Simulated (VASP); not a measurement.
# BaErO4 (F-43m) in VASP: a series of runs, part 2 of 2

VASP 6.6.1.

## (3) Single point, PBE

File POSCAR:

```
BaErO4
1.0
    0.0000000000      3.3623043752      3.3623043752
    3.3623043752      0.0000000000      3.3623043752
    3.3623043752      3.3623043752      0.0000000000
Ba Er O
1 1 4
Direct
    0.7500000000      0.7500000000      0.7500000000
    0.0000000000      0.0000000000      0.0000000000
    0.3734178842      0.3734178842      0.3734178842
    0.8797463473      0.3734178842      0.3734178842
    0.3734178842      0.8797463473      0.3734178842
    0.3734178842      0.3734178842      0.8797463473
```

File INCAR.step1:

```
SYSTEM = BaErO4
ALGO     = Normal         ! electronic algorithm
EDIFF    = 1E-6           ! SCF threshold, eV
ENCUT    = 520            ! plane-wave cutoff, eV
GGA      = PE             ! functional
ISIF     = 2              ! what is computed and relaxed
ISMEAR   = 0              ! smearing method
LASPH    = .True.         ! aspherical terms in the spheres
LCHARG   = .True.         ! write CHGCAR
LMAXMIX  = 6              ! l up to which the mixer works
LREAL    = .False.        ! projectors in reciprocal space
LWAVE    = .False.        ! write WAVECAR
NBANDS   = 37             ! bands
NELM     = 100            ! most SCF steps
PREC     = Accurate       ! precision mode
SIGMA    = 0.1            ! smearing width, eV
```

File KPOINTS.step1:

```
k-points
0
Gamma
  10 10 10
  0 0 0
```

File INCAR.step2:

```
SYSTEM = BaErO4
ALGO     = Normal         ! electronic algorithm
EDIFF    = 1E-6           ! SCF threshold, eV
ENCUT    = 520            ! plane-wave cutoff, eV
GGA      = PE             ! functional
ICHARG   = 11             ! starting density
ISIF     = 2              ! what is computed and relaxed
ISMEAR   = -5             ! smearing method
LASPH    = .True.         ! aspherical terms in the spheres
LCHARG   = .False.        ! write CHGCAR
LMAXMIX  = 6              ! l up to which the mixer works
LORBIT   = 11             ! projections on sites
LREAL    = .False.        ! projectors in reciprocal space
LWAVE    = .False.        ! write WAVECAR
NBANDS   = 37             ! bands
NEDOS    = 1001           ! points of the DOS
NELM     = 100            ! most SCF steps
PREC     = Accurate       ! precision mode
SIGMA    = 0.1            ! smearing width, eV
```

File KPOINTS.step2:

```
k-points
0
Gamma
  15 15 15
  0 0 0
```

Potentials or basis: VASP PAW PBE potentials, release 64 (Ba_sv, Er, O).

Launch:

```bash
$ cat potpaw_PBE.64/Ba_sv/POTCAR potpaw_PBE.64/Er/POTCAR potpaw_PBE.64/O/POTCAR > POTCAR
$ cp INCAR.step1 INCAR
$ cp KPOINTS.step1 KPOINTS
$ mpirun -np 1 vasp_std > vasp.out
$ cp INCAR.step2 INCAR
$ cp KPOINTS.step2 KPOINTS
$ mpirun -np 1 vasp_std > vasp.out
```

OUTCAR:

```text
SYSTEM = BaErO4
   EDIFF = 1E-6
   ENCUT = 520
   GGA = PE
   ICHARG = 11
   ISIF = 2
   ISMEAR = -5
   LASPH = .True.
   LORBIT = 11
   LREAL = .False.
   NELM = 100
   PREC = Accurate

 ion  position               nearest neighbor table
   1  0.750  0.750  0.750-   5 2.79   6 2.79   4 2.79   6 2.79   4 2.79   5 2.79   3 2.79   3 2.79
                             3 2.79   4 2.79   5 2.79   6 2.79   2 2.91   2 2.91   2 2.91   2 2.91
   2  0.000  0.000  0.000-   4 2.78   5 2.78   6 2.78   3 2.78   3 2.78   3 2.78   4 2.78   4 2.78
                             6 2.78   5 2.78   5 2.78   6 2.78   1 2.91   1 2.91   1 2.91   1 2.91
   3  0.373  0.373  0.373-   2 2.78   2 2.78   2 2.78   1 2.79   1 2.79   1 2.79
   4  0.880  0.373  0.373-   2 2.78   2 2.78   2 2.78   1 2.79   1 2.79   1 2.79
   5  0.373  0.880  0.373-   2 2.78   2 2.78   2 2.78   1 2.79   1 2.79   1 2.79
   6  0.373  0.373  0.880-   2 2.78   2 2.78   2 2.78   1 2.79   1 2.79   1 2.79

  LATTYP: Found a face centered cubic cell.
 ALAT       =     6.7246087504

  Lattice vectors:

 A1 = (   0.0000000000,   3.3623043752,   3.3623043752)
 A2 = (   3.3623043752,   0.0000000000,   3.3623043752)
 A3 = (   3.3623043752,   3.3623043752,   0.0000000000)

Analysis of symmetry for initial positions (statically):
=====================================================================
 Subroutine PRICEL returns:
 Original cell was already a primitive cell.

 Routine SETGRP: Setting up the symmetry group for a
 face centered cubic supercell.

 Subroutine GETGRP returns: Found 24 space group operations
 (whereof 24 operations were pure point group operations)
 out of a pool of 48 trial point group operations.

The static configuration has the point symmetry T_d .

Analysis of symmetry for dynamics (positions and initial velocities):
=====================================================================
 Subroutine PRICEL returns:
 Original cell was already a primitive cell.

 Routine SETGRP: Setting up the symmetry group for a
 face centered cubic supercell.

[... 150 lines left out ...]

 number of electron      55.9999990 magnetization

 Free energy of the ion-electron system (eV)
  ---------------------------------------------------
  ext. energy  EPLUGINS =         0.00000000
  ---------------------------------------------------
  free energy    TOTEN  =       -28.86803563 eV

  energy without entropy =      -28.86803563  energy(sigma->0) =      -28.86803563

 E-fermi :   3.8367     XC(G=0): -11.6825

 val. band max:        3.8377903878   @ k =   0.2000   0.0667   0.0000
 cond. band min:       3.8370087314   @ k =  -0.2667   0.4667   0.2000
 fundamental gap:     -0.0007816564
 Fermi energy:         3.8366789339

 k-point     1 :       0.0000    0.0000    0.0000
  band No.  band energies     occupation
      1     -44.4696      2.00000
      2     -23.2664      2.00000
      3     -18.9425      2.00000
      4     -18.9425      2.00000
      5     -18.9425      2.00000
      6     -14.8060      2.00000
[... 949 lines left out ...]
     36       9.5072      0.00000
     37       9.6339      0.00000

 [... further k-points ...]

------------------------ aborting loop because EDIFF is reached ----------------------------------------

  FORCE on cell =-STRESS in cart. coord.  units (eV):
  Direction    XX          YY          ZZ          XY          YZ          ZX
  --------------------------------------------------------------------------------------
  -------------------------------------------------------------------------------------
  Total      -12.6350037    -12.6350037    -12.6350037      0.0000000      0.0000000      0.0000000
  in kB     -266.2838836   -266.2838836   -266.2838836      0.0000000      0.0000000      0.0000000
  external PRESSURE =    -266.2838836 kB  Pullay stress =       0.0000000 kB

 VOLUME and BASIS-vectors are now :
 -----------------------------------------------------------------------------
  energy-cutoff  :      520.00
  volume of cell :       76.02
      direct lattice vectors                 reciprocal lattice vectors
     0.000000000  3.362304375  3.362304375    -0.148707536  0.148707536  0.148707536
     3.362304375  0.000000000  3.362304375     0.148707536 -0.148707536  0.148707536
     3.362304375  3.362304375  0.000000000     0.148707536  0.148707536 -0.148707536

 POSITION                                       TOTAL-FORCE (eV/Angst)
 -----------------------------------------------------------------------------------
      5.04346      5.04346      5.04346        -0.000000     -0.000000     -0.000000
      0.00000      0.00000      0.00000        -0.000000     -0.000000     -0.000000
      2.51109      2.51109      2.51109         0.019349      0.019349      0.019349
      2.51109      4.21352      4.21352         0.019349     -0.019349     -0.019349
      4.21352      2.51109      4.21352        -0.019349      0.019349     -0.019349
      4.21352      4.21352      2.51109        -0.019349     -0.019349      0.019349
 -----------------------------------------------------------------------------------
    total drift:                                0.000001      0.000001      0.000001

  FREE ENERGIE OF THE ION-ELECTRON SYSTEM (eV)
  ---------------------------------------------------
  free  energy   TOTEN  =       -28.8680356340 eV

  energy  without entropy=      -28.8680356340  energy(sigma->0) =      -28.86803563

 total charge

# of ion       s       p       d       f       tot
--------------------------------------------------
    1        2.018   5.605   0.531   0.000   8.154
    2        2.037   5.782   0.311  11.722  19.852
    3        1.610   3.147   0.000   0.000   4.757
    4        1.610   3.147   0.000   0.000   4.757
    5        1.610   3.147   0.000   0.000   4.757
    6        1.610   3.147   0.000   0.000   4.757
--------------------------------------------------
tot         10.497  23.975   0.842  11.722  47.036
```

OUTCAR.step1:

```text
SYSTEM = BaErO4
   EDIFF = 1E-6
   ENCUT = 520
   GGA = PE
   ISIF = 2
[... 1199 lines left out ...]
      2.51109      2.51109      2.51109         0.028909      0.028909      0.028909
      2.51109      4.21352      4.21352         0.028909     -0.028909     -0.028909
      4.21352      2.51109      4.21352        -0.028909      0.028909     -0.028909
      4.21352      4.21352      2.51109        -0.028909     -0.028909      0.028909
 -----------------------------------------------------------------------------------
    total drift:                                0.000002      0.000002      0.000002

  FREE ENERGIE OF THE ION-ELECTRON SYSTEM (eV)
  ---------------------------------------------------
  free  energy   TOTEN  =       -28.9666577235 eV

  energy  without entropy=      -28.7769281751  energy(sigma->0) =      -28.87179295
```

Wall time 30 min (1 thread of Oxide Virtual Turin-like, shared host); peak memory 0.43 GiB.

Results:

* Valence electrons inside the program's atomic spheres: Ba 8.15; Er 19.85; O 4.76

Levels at points of the mesh, in eV from the Fermi level:
| k point | band 25 | band 26 | band 27 | band 28 | band 29 | band 30 | band 31 | band 32 |
| --- | --- | --- | --- | --- | --- | --- | --- | --- |
| (0.00, 0.00, 0.00) | -0.11 | 0.09 | 0.09 | 0.09 | 0.62 | 0.62 | 0.62 | 4.22 |

Caveat: spin-orbit coupling is left out, which moves the levels of the heavy elements; the run has no spin polarisation; semilocal functionals describe open f shells poorly, which spoils levels, moments and volumes; tetrahedron occupations give inexact forces and stress in metals. Spin polarisation is off, so any magnetic state and its effect on volume and gap are missing.
